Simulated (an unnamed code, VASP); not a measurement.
## Two plane-wave programs on KCdCO3F

```
K Cd C O F
1.0
     4.95440    0.00000    0.00000
    -2.47720    4.29064    0.00000
     0.00000    0.00000    4.33125
K Cd C O F
1 1 1 3 1
Cartesian
  0.0000 0.0000 0.0000
  2.4772 1.4302 2.1656
  0.0000 2.8604 2.1656
  0.0000 1.5822 2.1656
  -1.1070 3.4995 2.1656
  1.1070 3.4995 2.1656
  2.4772 1.4302 0.0000
```

Alike in both runs: functional LDA; k mesh 6 × 6 × 4; occupations gaussian, width 0.1 eV; no spin polarisation.

The unnamed code relaxed the structure, and its values are those at the end. VASP's run is a single point on that final structure, the one shown.

```csv
,VASP,unnamed code
version,VASP 6.6.1,unnamed code
potentials or method,"VASP PAW LDA potentials, release 64 (K_sv, Cd, C, O, F)","scalar-relativistic, plane waves, PAW"
plane-wave cutoff (eV),520,420
valence electrons in the cell,50,58
```

The unnamed code gave:

* gap on the k mesh at the Fermi level (eV): 2.04
* least direct gap on the mesh (eV): 2.04
* pressure (GPa): -0.1
* rms of the force components (eV/Å): 0.002

Problem. Which values does VASP return?

Solution. gap on the k mesh at the Fermi level (eV): 2.03; least direct gap on the mesh (eV): 2.03; pressure (GPa): 1.3; rms of the force components (eV/Å): 0.130.

LDA's correlation is that of Perdew and Zunger in VASP and of Perdew and Wang (1992) in the unnamed code. One of these differences is far larger than is usual between the two programs; its cause wasn't traced. VASP's potentials hold 50 valence electrons a cell and the unnamed code's 58, so a difference there can come from the potentials and not from the codes.

Run times:

- unnamed code: 64 s of wall time on 1 thread of an Arm Neoverse V1, started by `dft run input.yaml --threads 1 --pin off --max-ram 3072MiB --backend cpu --events-out ev --progress --plain --runs-dir out`.

Each run was timed once on a shared host, so it is rough. The unnamed code's time covers its whole relaxation, of 8 steps. The unnamed code was a development build. These times show the scale of the cost.
